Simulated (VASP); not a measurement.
# TiCo (Pm-3m) in VASP: single point with PBE

Aim: the single point of TiCo with PBE.

All numbers are computed with VASP 6.6.1; they aren't measurements. Logs are shortened: lines on timing, memory, paths and dates and some standing lists are left out, and cuts for length are marked.

## Step 1: The cell of the first run

The structure is cubic, space group Pm-3m (No. 221). The conventional cell has a = 2.972 Å, b = 2.972 Å, c = 2.972 Å, α = 90.00°, β = 90.00°, γ = 90.00°. Within 3.4 Å of Co (site symmetry m-3m) lie 8 Ti at 2.57 Å and 6 Co at 2.97 Å. Ti (site symmetry m-3m) has 8 Co at 2.57 Å and 6 Ti at 2.97 Å within 3.4 Å.

## Step 2: Single point, PBE

The input, POSCAR:

```
TiCo
1.0
    2.9715850000      0.0000000000      0.0000000000
    0.0000000000      2.9715850000      0.0000000000
    0.0000000000      0.0000000000      2.9715850000
Co Ti
1 1
Direct
    0.0000000000      0.0000000000      0.0000000000
    0.5000000000      0.5000000000      0.5000000000
```

The input, INCAR.step1:

```
  PREC = Accurate
  ENCUT = 520
  EDIFF = 1E-6
  ISMEAR = 1
  SIGMA = 0.0496
  LREAL = False
  LASPH = True
  NELM = 120
  ALGO = Normal
  ISIF = 2
  LWAVE = False
  LCHARG = True
  LMAXMIX = 4
  GGA = PE
  NBANDS = 18
  GGA_COMPAT = False
  NEDOS = 2001
  LORBIT = 11
```

The input, KPOINTS.step1:

```
regular mesh
0
Gamma
  9 9 9
```

The input, INCAR.step2:

```
  PREC = Accurate
  ENCUT = 520
  EDIFF = 1E-6
  ISMEAR = -5
  SIGMA = 0.0496
  LREAL = False
  LASPH = True
  NELM = 120
  ALGO = Normal
  ISIF = 2
  LWAVE = False
  LCHARG = False
  LMAXMIX = 4
  GGA = PE
  LORBIT = 11
  NEDOS = 2001
  ICHARG = 11
  GGA_COMPAT = False
```

The input, KPOINTS.step2:

```
regular mesh
0
Gamma
  14 14 14
```

Potentials or basis: VASP PAW PBE potentials, release 64 (Co, Ti_sv).

Command:

```bash
cat potpaw_PBE.64/Co/POTCAR potpaw_PBE.64/Ti_sv/POTCAR > POTCAR
cp INCAR.step1 INCAR
cp KPOINTS.step1 KPOINTS
mpirun -np 1 vasp_std > vasp.out
cp INCAR.step2 INCAR
cp KPOINTS.step2 KPOINTS
mpirun -np 1 vasp_std > vasp.out
```

OUTCAR:

```text
PREC = Accurate
   ENCUT = 520
   EDIFF = 1E-6
   ISMEAR = -5
   LREAL = False
   LASPH = True
   NELM = 120
   ISIF = 2
   GGA = PE
   LORBIT = 11
   ICHARG = 11

 ion  position               nearest neighbor table
   1  0.000  0.000  0.000-   2 2.57   2 2.57   2 2.57   2 2.57   2 2.57   2 2.57   2 2.57   2 2.57

   2  0.500  0.500  0.500-   1 2.57   1 2.57   1 2.57   1 2.57   1 2.57   1 2.57   1 2.57   1 2.57

  LATTYP: Found a simple cubic cell.
 ALAT       =     2.9715850000

  Lattice vectors:

 A1 = (   2.9715850000,   0.0000000000,   0.0000000000)
 A2 = (   0.0000000000,   2.9715850000,   0.0000000000)
 A3 = (   0.0000000000,   0.0000000000,   2.9715850000)

Analysis of symmetry for initial positions (statically):
=====================================================================
 Subroutine PRICEL returns:
 Original cell was already a primitive cell.

 Routine SETGRP: Setting up the symmetry group for a
 simple cubic supercell.

 Subroutine GETGRP returns: Found 48 space group operations
 (whereof 48 operations were pure point group operations)
 out of a pool of 48 trial point group operations.

The static configuration has the point symmetry O_h .

Analysis of symmetry for dynamics (positions and initial velocities):
=====================================================================
 Subroutine PRICEL returns:
 Original cell was already a primitive cell.

 Routine SETGRP: Setting up the symmetry group for a
 simple cubic supercell.

 Subroutine GETGRP returns: Found 48 space group operations
 (whereof 48 operations were pure point group operations)
 out of a pool of 48 trial point group operations.

The dynamic configuration has the point symmetry O_h .

 Subroutine INISYM returns: Found 48 space group operations
 (whereof 48 operations are pure point group operations),
 and found     1 'primitive' translations

----------------------------------------------------------------------------------------

                                     Primitive cell

  volume of cell :      26.2400

  direct lattice vectors                    reciprocal lattice vectors
     2.971585000  0.000000000  0.000000000     0.336520746  0.000000000  0.000000000
     0.000000000  2.971585000  0.000000000     0.000000000  0.336520746  0.000000000
     0.000000000  0.000000000  2.971585000     0.000000000  0.000000000  0.336520746

  length of vectors
     2.971585000  2.971585000  2.971585000     0.336520746  0.336520746  0.336520746

  position of ions in fractional coordinates (direct lattice)
     0.000000000  0.000000000  0.000000000
     0.500000000  0.500000000  0.500000000

  ion indices of the primitive-cell ions
   primitive index   ion index
                 1           1
                 2           2

----------------------------------------------------------------------------------------

 KPOINTS: regular mesh

Automatic generation of k-mesh.
 Grid dimensions read from file:
 generate k-points for:   14   14   14

 Generating k-lattice:

  Cartesian coordinates                     Fractional coordinates (reciprocal lattice)
     0.024037196  0.000000000  0.000000000     0.071428571  0.000000000  0.000000000
     0.000000000  0.024037196  0.000000000     0.000000000  0.071428571  0.000000000
     0.000000000  0.000000000  0.024037196     0.000000000  0.000000000  0.071428571

  Length of vectors
     0.024037196  0.024037196  0.024037196

  Shift w.r.t. Gamma in fractional coordinates (k-lattice)
     0.000000000  0.000000000  0.000000000

 TETIRR: Found   1360 inequivalent tetrahedra from    16464

 Subroutine IBZKPT returns following result:
 ===========================================

 Found    120 irreducible k-points:

 Following reciprocal coordinates:
            Coordinates               Weight
  0.000000  0.000000  0.000000      1.000000
  0.071429  0.000000  0.000000      6.000000
  0.142857  0.000000  0.000000      6.000000
  0.214286  0.000000  0.000000      6.000000
  0.285714  0.000000  0.000000      6.000000
  0.357143  0.000000  0.000000      6.000000
[... 16 lines left out ...]
  0.285714  0.214286  0.000000     24.000000
  0.357143  0.214286  0.000000     24.000000
 [... further k-points ...]
   k-points           NKPTS =    120   k-points in BZ     NKDIM =    120   number of bands    NBANDS=     14
   number of dos      NEDOS =   2001   number of ions     NIONS =      2
   total plane-waves  NPLWV =  13824
   dimension x,y,z NGX =    24 NGY =   24 NGZ =   24
   dimension x,y,z NGXF=    48 NGYF=   48 NGZF=   48
   ions per type =               1   1
   NGX,Y,Z   is equivalent  to a cutoff of  13.43, 13.43, 13.43 a.u.
   NGXF,Y,Z  is equivalent  to a cutoff of  26.85, 26.85, 26.85 a.u.
 SYSTEM =  unknown system
   PREC   = accura    normal or accurate (medium, high low for compatibility)
   ISTART =      0    job   : 0-new  1-cont  2-samecut
   ICHARG =     11    charge: 1-file 2-atom 10-const
   ISPIN  =      1    spin polarized calculation?
   LNONCOLLINEAR =      F non collinear calculations
   LSORBIT =      F    spin-orbit coupling
   LASPH  =      T    aspherical Exc in radial PAW
   ENCUT  =  520.0 eV  38.22 Ry    6.18 a.u.   5.53  5.53  5.53*2*pi/ulx,y,z
   NELM   =    120;   NELMIN=  2; NELMDL=  0     # of ELM steps
   EDIFF  = 0.1E-05   stopping-criterion for ELM
   LREAL  =      F    real-space projection
   EDIFFG = 0.1E-04   stopping-criterion for IOM
   NSW    =      0    number of steps for IOM
   IBRION =     -1    ionic relax: 0-MD 1-quasi-New 2-CG
   NFREE  =      0    steps in history (QN), initial steepest desc. (CG)
   ISIF   =      2    stress and relaxation
   ISYM   =      2    0-nonsym 1-usesym 2-fastsym
   POTIM  = 0.5000    time-step for ionic-motion
   TEBEG  =    0.0;   TEEND  =   0.0 temperature during run
   PSTRESS=    0.0 pullay stress
   NELECT =      21.0000    total number of electrons
   NUPDOWN=      -1.0000    fix difference up-down
   EMIN   =  10.00;   EMAX   =-10.00  energy-range for DOS
   EFERMI =   0.00;   METHOD = LEGACY
   ISMEAR =    -5;   SIGMA  =   0.05  broadening in eV -4-tet -1-fermi 0-gaus
   EFERMI_NEDOS =   21; number of points for ismear=-14 and -15
   IALGO  =     38    algorithm
   IMIX   =      4    mixing-type and parameters
     AMIX     =   0.40;   BMIX     =  1.00
     AMIX_MAG =   1.60;   BMIX_MAG =  1.00
  volume/ion in A,a.u.               =      13.12        88.54
  Fermi-wavevector in a.u.,A,eV,Ry     =   1.519940  2.872270 31.432418  2.310218
  Thomas-Fermi vector in A             =   2.628858
   LORBIT       =     11    0 simple, 1 ext, 2 COOP (PROOUT), +10 PAW based schemes
   GGA     = PE    functional components
   LHFCALC =     F    Hartree Fock is set to
   AEXX    =    0.0000 exact exchange contribution
   IVDW    =     0    specifies the selected vdW correction
   LEPSILON=     F    determine dielectric tensor
   LRPA    =     F    only Hartree local field effects (RPA)
 non-spin polarized calculation
 Fermi weights with tetrahedron method with Bloechl corrections
  energy-cutoff  :      520.00
  volume of cell :       26.24
 maximum number of plane-waves:       739
 NGX is ok and might be reduce to    24

 number of electron      20.9999986 magnetization

 Free energy of the ion-electron system (eV)
  ---------------------------------------------------
  ext. energy  EPLUGINS =         0.00000000
  ---------------------------------------------------
  free energy    TOTEN  =       -15.63673696 eV

  energy without entropy =      -15.63673696  energy(sigma->0) =      -15.63673696

 E-fermi :  10.1078     XC(G=0): -12.6502

 val. band max:       10.1037978374   @ k =   0.4286   0.2857   0.1429
 cond. band min:      10.0866098833   @ k =   0.4286   0.4286   0.2143
 fundamental gap:     -0.0171879540
 Fermi energy:        10.1078080526

 k-point     1 :       0.0000    0.0000    0.0000
  band No.  band energies     occupation
      1     -47.0854      2.00000
      2     -23.1721      2.00000
      3     -23.1721      2.00000
      4     -23.1721      2.00000
      5       2.3759      2.00000
      6       6.2845      2.00000
      7       6.2845      2.00000
      8       8.6241      2.00000
      9       8.6241      2.00000
     10       8.6241      2.00000
     11      10.8826      0.00000
     12      10.8826      0.00000
     13      12.8480      0.00000
     14      12.8480      0.00000

 k-point     2 :       0.0714    0.0000    0.0000
  band No.  band energies     occupation
      1     -47.0837      2.00000
      2     -23.1880      2.00000
      3     -23.1710      2.00000
      4     -23.1710      2.00000
      5       2.4786      2.00000
      6       6.3307      2.00000
      7       6.3320      2.00000
      8       8.6169      2.00000
      9       8.6169      2.00000
     10       8.6427      2.00000
     11      10.8295      0.00000
     12      10.9033      0.00000
     13      12.7052      0.00000
     14      12.7053      0.00000
[... 343 lines left out ...]
      1     -47.0525      2.00000
      2     -23.3509      2.00000
      3     -23.2747      2.00000
      4     -23.1476      2.00000
      5       4.5865      2.00000
      6       6.8801      2.00000
      7       7.3963      2.00000
      8       8.1664      2.00000
      9       8.3680      2.00000
     10       8.7202      2.00000
     11      10.5483      0.00000
     12      10.6682      0.00000
     13      11.0933      0.00000
     14      11.5284      0.00000

 k-point    24 :       0.3571    0.2143    0.0000
  band No.  band energies     occupation
      1     -47.0459      2.00000
      2     -23.4109      2.00000
      3     -23.2683      2.00000
      4     -23.1425      2.00000
      5       5.1769      2.00000
      6       6.8430      2.00000
      7       7.6575      2.00000
      8       8.1282      2.00000
      9       8.4000      2.00000
     10       8.5634      2.00000
     11      10.3251     -0.14390
     12      10.4582      0.00000
     13      11.2296      0.00000
     14      11.5722      0.00000

 [... further k-points ...]

------------------------ aborting loop because EDIFF is reached ----------------------------------------

  FORCE on cell =-STRESS in cart. coord.  units (eV):
  Direction    XX          YY          ZZ          XY          YZ          ZX
  --------------------------------------------------------------------------------------
  -------------------------------------------------------------------------------------
  Total        0.0824390      0.0824390      0.0824390     -0.0000000     -0.0000000     -0.0000000
  in kB        5.0336022      5.0336022      5.0336022     -0.0000000     -0.0000000     -0.0000000
  external PRESSURE =       5.0336022 kB  Pullay stress =       0.0000000 kB

 VOLUME and BASIS-vectors are now :
 -----------------------------------------------------------------------------
  energy-cutoff  :      520.00
  volume of cell :       26.24
      direct lattice vectors                 reciprocal lattice vectors
     2.971585000  0.000000000  0.000000000     0.336520746  0.000000000  0.000000000
     0.000000000  2.971585000  0.000000000     0.000000000  0.336520746  0.000000000
     0.000000000  0.000000000  2.971585000     0.000000000  0.000000000  0.336520746

 POSITION                                       TOTAL-FORCE (eV/Angst)
 -----------------------------------------------------------------------------------
      0.00000      0.00000      0.00000         0.000000      0.000000      0.000000
      1.48579      1.48579      1.48579         0.000000      0.000000      0.000000
 -----------------------------------------------------------------------------------
    total drift:                                0.000000      0.000000     -0.000000

  FREE ENERGIE OF THE ION-ELECTRON SYSTEM (eV)
  ---------------------------------------------------
  free  energy   TOTEN  =       -15.6367369631 eV

  energy  without entropy=      -15.6367369631  energy(sigma->0) =      -15.63673696

 total charge

# of ion       s       p       d       tot
------------------------------------------
    1        0.526   0.450   7.361   8.336
    2        2.250   6.182   1.865  10.296
--------------------------------------------------
tot          2.776   6.631   9.226  18.632
```

Run time: 31 s. Hardware: 1 thread of Intel Xeon 8481C, shared host; peak memory 0.17 GiB.

Results:

```yaml
Valence_electrons_inside_the_program's_atomic_spheres: Co 8.34; Ti 10.30
```

Levels at points of the mesh, in eV from the Fermi level:
```tsv
k point	band 7	band 8	band 9	band 10	band 11	band 12	band 13	band 14
(0.00, 0.00, 0.00)	-3.82	-1.48	-1.48	-1.48	0.77	0.77	2.74	2.74
(0.50, 0.00, 0.00)	-2.39	-1.56	-1.56	-1.06	-0.82	0.12	0.64	0.64
(0.50, 0.50, 0.00)	-2.44	-2.44	-0.61	-0.15	0.66	0.66	1.22	2.59
(0.50, 0.50, 0.50)	-2.46	-2.14	-2.14	-2.14	-0.58	-0.58	3.16	3.16
```

Caveat: the run has no spin polarisation. Spin polarisation is off, so any magnetic state and its effect on volume and gap are missing.
